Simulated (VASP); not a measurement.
# YRe3 in VASP: further runs, part 2 of 2

VASP 6.6.1. Earlier steps stand in the parts before.

## (4) Single point, PBE

This run uses another cell than the first one, of 17.41 Å³/atom.

INCAR reads:

```
  PREC = Accurate
  ENCUT = 520
  EDIFF = 1E-6
  ISMEAR = 0
  SIGMA = 0.05
  LREAL = False
  LASPH = True
  NELM = 100
  ALGO = Fast
  ISIF = 2
  LWAVE = False
  LCHARG = False
  GGA = PE
  NBANDS = 24
```

KPOINTS reads:

```
Automatic mesh
0
Gamma
  8 8 8
```

POSCAR reads:

```
YRe3
1.0
    4.1143635288      0.0000000000      0.0000000000
    0.0000000000      4.1143635288      0.0205718176
    0.0000000000      0.0205718176      4.1143635288
Y Re
1 3
Direct
    0.0000000000      0.0000000000      0.0000000000
    0.0000000000      0.5000000000      0.5000000000
    0.5000000000      0.5000000000      0.0000000000
    0.5000000000      0.0000000000      0.5000000000
```

Potentials or basis: VASP PAW PBE potentials, release 64 (Y_sv, Re).

Started as:

```console
$ cat potpaw_PBE.64/Y_sv/POTCAR potpaw_PBE.64/Re/POTCAR > POTCAR
$ mpirun -np 1 vasp_std > vasp.out
```

OUTCAR:

```text
PREC = Accurate
   ENCUT = 520
   EDIFF = 1E-6
   ISMEAR = 0
   LREAL = False
   LASPH = True
   NELM = 100
   ISIF = 2
   GGA = PE

 ion  position               nearest neighbor table
   1  0.000  0.000  0.000-   2 2.89   2 2.89   3 2.91   4 2.91   4 2.91   3 2.91   3 2.91   4 2.91
                             4 2.91   3 2.91   2 2.92   2 2.92
   2  0.000  0.500  0.500-   1 2.89   1 2.89   3 2.91   3 2.91   4 2.91   4 2.91   3 2.91   4 2.91
                             3 2.91   4 2.91   1 2.92   1 2.92
   3  0.500  0.500  0.000-   4 2.89   4 2.89   2 2.91   1 2.91   1 2.91   2 2.91   1 2.91   2 2.91
                             2 2.91   1 2.91   4 2.92   4 2.92
   4  0.500  0.000  0.500-   3 2.89   3 2.89   1 2.91   1 2.91   2 2.91   2 2.91   1 2.91   2 2.91
                             1 2.91   2 2.91   3 2.92   3 2.92

  LATTYP: Found a base centered orthorhombic cell.
 ALAT       =     5.7894957595
 B/A-ratio  =     1.0100502512
 C/A-ratio  =     0.7106600816

  Lattice vectors:

 A1 = (   0.0000000000,  -0.0205718176,  -4.1143635288)
 A2 = (   0.0000000000,   4.1143635288,   0.0205718176)
 A3 = (   4.1143635288,   0.0000000000,   0.0000000000)

Analysis of symmetry for initial positions (statically):
=====================================================================
 Subroutine PRICEL returns:
 Original cell was already a primitive cell.

 Routine SETGRP: Setting up the symmetry group for a
 base centered orthorhombic supercell.

 Subroutine GETGRP returns: Found  8 space group operations
 (whereof  8 operations were pure point group operations)
 out of a pool of  8 trial point group operations.

The static configuration has the point symmetry D_2h.

Analysis of symmetry for dynamics (positions and initial velocities):
=====================================================================
 Subroutine PRICEL returns:
 Original cell was already a primitive cell.

 Routine SETGRP: Setting up the symmetry group for a
 base centered orthorhombic supercell.

 Subroutine GETGRP returns: Found  8 space group operations
 (whereof  8 operations were pure point group operations)
 out of a pool of  8 trial point group operations.

The dynamic configuration has the point symmetry D_2h.

 Subroutine INISYM returns: Found  8 space group operations
 (whereof  8 operations are pure point group operations),
 and found     1 'primitive' translations

----------------------------------------------------------------------------------------

                                     Primitive cell

  volume of cell :      69.6462

  direct lattice vectors                    reciprocal lattice vectors
     4.114363529  0.000000000  0.000000000     0.243050959  0.000000000  0.000000000
     0.000000000  4.114363529  0.020571818     0.000000000  0.243057035 -0.001215285
     0.000000000  0.020571818  4.114363529     0.000000000 -0.001215285  0.243057035

  length of vectors
     4.114363529  4.114414958  4.114414958     0.243050959  0.243060073  0.243060073

  position of ions in fractional coordinates (direct lattice)
     0.000000000  0.000000000  0.000000000
     0.000000000  0.500000000  0.500000000
     0.500000000  0.500000000  0.000000000
     0.500000000  0.000000000  0.500000000

[... 32 lines left out ...]

 Following reciprocal coordinates:
            Coordinates               Weight
  0.000000  0.000000  0.000000      1.000000
  0.125000  0.000000  0.000000      2.000000
  0.250000  0.000000  0.000000      2.000000
  0.375000  0.000000  0.000000      2.000000
  0.500000  0.000000  0.000000      1.000000
  0.000000  0.125000  0.000000      4.000000
[... 16 lines left out ...]
  0.250000  0.500000  0.000000      4.000000
  0.375000  0.500000  0.000000      4.000000
 [... further k-points ...]
   k-points           NKPTS =    105   k-points in BZ     NKDIM =    105   number of bands    NBANDS=     24
   number of dos      NEDOS =    301   number of ions     NIONS =      4
   total plane-waves  NPLWV =  32768
   dimension x,y,z NGX =    32 NGY =   32 NGZ =   32
   dimension x,y,z NGXF=    64 NGYF=   64 NGZF=   64
   ions per type =               1   3
   NGX,Y,Z   is equivalent  to a cutoff of  12.93, 12.93, 12.93 a.u.
   NGXF,Y,Z  is equivalent  to a cutoff of  25.86, 25.86, 25.86 a.u.
 SYSTEM =  unknown system
   PREC   = accura    normal or accurate (medium, high low for compatibility)
   ISTART =      0    job   : 0-new  1-cont  2-samecut
   ICHARG =      2    charge: 1-file 2-atom 10-const
   ISPIN  =      1    spin polarized calculation?
   LNONCOLLINEAR =      F non collinear calculations
   LSORBIT =      F    spin-orbit coupling
   LASPH  =      T    aspherical Exc in radial PAW
   ENCUT  =  520.0 eV  38.22 Ry    6.18 a.u.   7.65  7.65  7.65*2*pi/ulx,y,z
   NELM   =    100;   NELMIN=  2; NELMDL= -5     # of ELM steps
   EDIFF  = 0.1E-05   stopping-criterion for ELM
   LREAL  =      F    real-space projection
   EDIFFG = 0.1E-04   stopping-criterion for IOM
   NSW    =      0    number of steps for IOM
   IBRION =     -1    ionic relax: 0-MD 1-quasi-New 2-CG
   NFREE  =      0    steps in history (QN), initial steepest desc. (CG)
   ISIF   =      2    stress and relaxation
   ISYM   =      2    0-nonsym 1-usesym 2-fastsym
   POTIM  = 0.5000    time-step for ionic-motion
   TEBEG  =    0.0;   TEEND  =   0.0 temperature during run
   PSTRESS=    0.0 pullay stress
   NELECT =      32.0000    total number of electrons
   NUPDOWN=      -1.0000    fix difference up-down
   EMIN   =  10.00;   EMAX   =-10.00  energy-range for DOS
   EFERMI =   0.00;   METHOD = LEGACY
   ISMEAR =     0;   SIGMA  =   0.05  broadening in eV -4-tet -1-fermi 0-gaus
   EFERMI_NEDOS =   21; number of points for ismear=-14 and -15
   IALGO  =     68    algorithm
   IMIX   =      4    mixing-type and parameters
     AMIX     =   0.40;   BMIX     =  1.00
     AMIX_MAG =   1.60;   BMIX_MAG =  1.00
  volume/ion in A,a.u.               =      17.41       117.50
  Fermi-wavevector in a.u.,A,eV,Ry     =   1.263259  2.387214 21.712499  1.595824
  Thomas-Fermi vector in A             =   2.396625
   LORBIT       =      0    0 simple, 1 ext, 2 COOP (PROOUT), +10 PAW based schemes
   GGA     = PE    functional components
   LHFCALC =     F    Hartree Fock is set to
   AEXX    =    0.0000 exact exchange contribution
   IVDW    =     0    specifies the selected vdW correction
   LEPSILON=     F    determine dielectric tensor
   LRPA    =     F    only Hartree local field effects (RPA)
 non-spin polarized calculation
 RMM-DIIS sequential band-by-band and
 Gauss-broadening in eV      SIGMA  =   0.05
  energy-cutoff  :      520.00
  volume of cell :       69.65
 maximum number of plane-waves:      1892
 NGX is ok and might be reduce to    32

 number of electron      32.0000001 magnetization

 Free energy of the ion-electron system (eV)
  ---------------------------------------------------
  ext. energy  EPLUGINS =         0.00000000
  ---------------------------------------------------
  free energy    TOTEN  =       -40.84611447 eV

  energy without entropy =      -40.84052770  energy(sigma->0) =      -40.84332108

 E-fermi :   6.0687     XC(G=0): -12.6349

 val. band max:        6.0638194875   @ k =   0.5000   0.3750   0.3750
 cond. band min:       6.0704729186   @ k =   0.2500   0.2500   0.0000
 fundamental gap:      0.0066534311
 Fermi energy:         6.0687218360

 k-point     1 :       0.0000    0.0000    0.0000
  band No.  band energies     occupation
      1     -34.4242      2.00000
      2     -14.6327      2.00000
      3     -14.6297      2.00000
      4     -14.6271      2.00000
      5      -1.9113      2.00000
      6       1.1729      2.00000
[... 637 lines left out ...]
     23      10.7302      0.00000
     24      10.8021      0.00000

 [... further k-points ...]

------------------------ aborting loop because EDIFF is reached ----------------------------------------

  FORCE on cell =-STRESS in cart. coord.  units (eV):
  Direction    XX          YY          ZZ          XY          YZ          ZX
  --------------------------------------------------------------------------------------
  -------------------------------------------------------------------------------------
  Total       -0.1517365     -0.1888941     -0.1888941      0.0000000      0.1169456      0.0000000
  in kB       -3.4906269     -4.3454199     -4.3454199      0.0000000      2.6902786      0.0000000
  external PRESSURE =      -4.0604889 kB  Pullay stress =       0.0000000 kB

 VOLUME and BASIS-vectors are now :
 -----------------------------------------------------------------------------
  energy-cutoff  :      520.00
  volume of cell :       69.65
      direct lattice vectors                 reciprocal lattice vectors
     4.114363529  0.000000000  0.000000000     0.243050959  0.000000000  0.000000000
     0.000000000  4.114363529  0.020571818     0.000000000  0.243057035 -0.001215285
     0.000000000  0.020571818  4.114363529     0.000000000 -0.001215285  0.243057035

 POSITION                                       TOTAL-FORCE (eV/Angst)
 -----------------------------------------------------------------------------------
      0.00000      0.00000      0.00000         0.000000     -0.000000      0.000000
      0.00000      2.06747      2.06747         0.000000     -0.000000      0.000000
      2.05718      2.05718      0.01029         0.000000      0.000000      0.000000
      2.05718      0.01029      2.05718         0.000000     -0.000000      0.000000
 -----------------------------------------------------------------------------------
    total drift:                                0.000000     -0.000000     -0.000000

  FREE ENERGIE OF THE ION-ELECTRON SYSTEM (eV)
  ---------------------------------------------------
  free  energy   TOTEN  =       -40.8461144694 eV

  energy  without entropy=      -40.8405276965  energy(sigma->0) =      -40.84332108
```

OSZICAR:

```text
N       E                     dE             d eps       ncg     rms          rms(c)
DAV:   1     0.126536637505E+03    0.12654E+03   -0.15280E+04 10064   0.159E+03
DAV:   2    -0.297192739620E+02   -0.15626E+03   -0.14339E+03  9008   0.500E+02
DAV:   3    -0.425268145349E+02   -0.12808E+02   -0.11619E+02  9976   0.115E+02
[... 24 lines left out ...]
RMM:  28    -0.408461095315E+02   -0.11995E-05   -0.17478E-05  5803   0.533E-02    0.218E-02
RMM:  29    -0.408461113013E+02   -0.17698E-05   -0.18578E-05  5804   0.559E-02    0.137E-02
RMM:  30    -0.408461124007E+02   -0.10994E-05   -0.10914E-05  5808   0.551E-02    0.117E-02
RMM:  31    -0.408461137902E+02   -0.13896E-05   -0.13911E-05  5915   0.577E-02    0.594E-03
RMM:  32    -0.408461144694E+02   -0.67913E-06   -0.73151E-06  5890   0.563E-02
   1 F= -.40846114E+02 E0= -.40843321E+02  d E =-.558677E-02
```

stdout:

```text
POSCAR found type information on POSCAR Y Re
 POSCAR found :  2 types and       4 ions
 scaLAPACK will be used
 LDA part: xc-table for (Slater+PW92), standard interpolation
 POSCAR, INCAR and KPOINTS ok, starting setup
 FFT: planning ... GRIDC
 FFT: planning ... GRID_SOFT
 FFT: planning ... GRID
 WAVECAR not read
 entering main loop
WARNING in EDDRMM: call to ZHEGV failed, returncode =   8  4     14
WARNING in EDDRMM: call to ZHEGV failed, returncode =   6  3     13
```

It took 2.3 min on 1 thread of Intel Xeon 6975P-C (Granite Rapids), shared host; peak memory 0.32 GiB.

What came out:

```yaml
Free_energy: -40.8461 eV
Pressure: -0.4 GPa
Band_gap_on_the_k_mesh: zero (bands 16 and 17 overlap by 2.06 eV)
```

Levels at points of the mesh, in eV from the Fermi level:
| k point | band 14 | band 15 | band 16 | band 17 | band 18 | band 19 |
| --- | --- | --- | --- | --- | --- | --- |
| (0.00, 0.00, 0.00) | -0.48 | 1.75 | 1.75 | 3.16 | 3.40 | 3.42 |
| (0.50, 0.00, 0.00) | -1.74 | -0.63 | -0.28 | 0.26 | 0.58 | 0.68 |
| (0.00, 0.50, 0.00) | -1.76 | -0.63 | -0.28 | 0.26 | 0.63 | 0.63 |
| (0.50, 0.50, 0.00) | -1.56 | -1.54 | -0.36 | -0.10 | 0.02 | 0.02 |
| (0.00, 0.50, 0.50) | -1.56 | -1.54 | -0.36 | -0.10 | -0.06 | 0.09 |
| (0.50, 0.50, 0.50) | -0.65 | 0.04 | 0.05 | 0.11 | 1.71 | 1.76 |

Caveat: spin-orbit coupling is left out, which moves the levels of the heavy elements.

## (5) Single point, PBE (atom 3 (Re) moved 0.12 Å along x)

INCAR reads:

```
ALGO = Fast
EDIFF = 1E-6
ENCUT = 520
GGA = PE
ISIF = 2
ISMEAR = 0
LASPH = True
LCHARG = True
LELF = True
LREAL = False
LVHAR = True
LWAVE = False
NBANDS = 24
NELM = 60
PREC = Accurate
SIGMA = 0.05
```

KPOINTS reads:

```
k-points
0
Gamma
  8 8 8
```

POSCAR reads:

```
YRe3
1.0
    4.1143635288      0.0000000000      0.0000000000
    0.0000000000      4.1143635288      0.0000000000
    0.0000000000      0.0000000000      4.1143635288
Y Re
1 3
Direct
    0.0000000000      0.0000000000      0.0000000000
    0.0000000000      0.5000000000      0.5000000000
    0.5291661150      0.5000000000      0.0000000000
    0.5000000000      0.0000000000      0.5000000000
```

Started as:

```console
$ cat potpaw_PBE.64/Y_sv/POTCAR potpaw_PBE.64/Re/POTCAR > POTCAR
$ mpirun -np 1 vasp_std > vasp.out
```

Wall time 2.9 min (1 thread of Intel Xeon 6975P-C (Granite Rapids), shared host); peak memory 0.35 GiB.

Results (log left out):

```yaml
Free_energy: -40.8168 eV
Pressure: 0.1 GPa
Largest_force: 1.062 eV/Å
Band_gap_on_the_k_mesh: zero (bands 16 and 17 overlap by 2.09 eV)
```

Forces on the atoms (eV/Å):
```
Y    1.062  0.000  0.000
Re  -0.028  0.000  0.000
Re  -0.465  0.000  0.000
Re  -0.570  0.000  0.000
```

Stress tensor (GPa, compression positive):
```
-1.25  0.00  0.00
 0.00  1.23  0.00
 0.00  0.00  0.35
```

Levels at points of the mesh, in eV from the Fermi level:
```
           k point  band 14  band 15  band 16  band 17  band 18  band 19
(0.00, 0.00, 0.00)    -0.55     1.66     1.74     2.98     3.41     3.42
(0.50, 0.00, 0.00)    -1.65    -0.78    -0.25     0.38     0.59     0.60
(0.00, 0.50, 0.00)    -1.77    -0.64    -0.28     0.25     0.60     0.65
(0.00, 0.00, 0.50)    -1.74    -0.61    -0.26     0.28     0.64     0.66
(0.50, 0.50, 0.00)    -1.54    -1.37    -0.36    -0.13     0.03     0.10
(0.00, 0.50, 0.50)    -1.58    -1.55    -0.39    -0.16    -0.02     0.02
(0.50, 0.00, 0.50)    -1.57    -1.54    -0.49    -0.09    -0.02     0.13
(0.50, 0.50, 0.50)    -0.72    -0.04     0.05     0.11     1.74     1.75
```

Caveat: the cell differs from its parent crystal (atom 3 (Re) moved 0.12 Å along x); spin-orbit coupling is left out, which moves the levels of the heavy elements; forces of over 1 eV/Å act on the atoms, so gaps and moduli don't describe the material at rest.

## (6) Single point, PBE (17.15 Å³/atom)

This run uses another cell than the first one, of 17.15 Å³/atom.

INCAR reads:

```
SYSTEM = YRe3
ALGO = Normal
EDIFF = 1E-6
ENCUT = 600
GGA = PE
GGA_COMPAT = .FALSE.
ISIF = 2
ISMEAR = 0
LASPH = .TRUE.
LCHARG = .FALSE.
LREAL = .FALSE.
LWAVE = .FALSE.
NBANDS = 24
NELM = 120
PREC = Accurate
SIGMA = 0.05
```

KPOINTS reads:

```
k-points
0
G
  8 8 8
  0 0 0
```

POSCAR reads:

```
YRe3
1.0
    4.0938633191      0.0000000000      0.0000000000
    0.0000000000      4.0938633191      0.0000000000
    0.0000000000      0.0000000000      4.0938633191
Y Re
1 3
Direct
    0.0000000000      0.0000000000      0.0000000000
    0.0000000000      0.5000000000      0.5000000000
    0.5000000000      0.5000000000      0.0000000000
    0.5000000000      0.0000000000      0.5000000000
```

Potentials or basis: VASP PAW PBE potentials, release 64 (Y_sv, Re).

Started as:

```console
$ cat potpaw_PBE.64/Y_sv/POTCAR potpaw_PBE.64/Re/POTCAR > POTCAR
$ mpirun -np 1 vasp_std > vasp.out
```

Wall time 98 s (1 thread of Intel Xeon 8481C, shared host); peak memory 0.26 GiB.

The run converged. Its results:

```
Free energy            : -40.8397 eV
Pressure               : 2.9 GPa
Band gap on the k mesh : zero (bands 16 and 17 overlap by 2.09 eV)
```

Levels at points of the mesh, in eV from the Fermi level:
| k point | band 14 | band 15 | band 16 | band 17 | band 18 | band 19 |
| --- | --- | --- | --- | --- | --- | --- |
| (0.00, 0.00, 0.00) | -0.57 | 1.79 | 1.79 | 3.24 | 3.50 | 3.50 |
| (0.50, 0.00, 0.00) | -1.80 | -0.63 | -0.29 | 0.27 | 0.65 | 0.65 |
| (0.50, 0.50, 0.00) | -1.58 | -1.57 | -0.38 | -0.10 | 0.02 | 0.02 |
| (0.50, 0.50, 0.50) | -0.74 | 0.04 | 0.04 | 0.12 | 1.83 | 1.83 |

Caveat: spin-orbit coupling is left out, which moves the levels of the heavy elements.

## (7) Summary

```csv
level,cell,cutoff (eV),gap on the mesh (eV),pressure (GPa)
PBE,"a = 4.156, b = 4.114, c = 4.114 Å, 4 atoms, atomic positions A",520,none,-2.4
r2SCAN,"a = 4.114 Å, 4 atoms, atomic positions A",520,none,-2.9
PBE,"a = 4.114 Å, angles 89.4, 90.0, 90.0°, 4 atoms, atomic positions A",520,none,-0.4
PBE,"a = 4.114 Å, 4 atoms, atomic positions B",520,none,0.1
PBE,"a = 4.094 Å, 4 atoms, atomic positions A",600,none,2.9
```

Alike in all rows: task single point; potentials or basis VASP PAW PBE potentials, release 64 (Y_sv, Re); no spin polarisation; k mesh 8 × 8 × 8; smearing gaussian 0.05 eV.

Caveats: spin-orbit coupling is left out, which moves the levels of the heavy elements; the PAW data sets were made with another functional, which shifts forces and pressure a little (at least some runs); forces of over 1 eV/Å act on the atoms, so gaps and moduli don't describe the material at rest (at least some runs).

Absolute energies hang on the potentials; compare differences alone.

The gap in the log of VASP goes by the Fermi energy; the results here count the filled bands.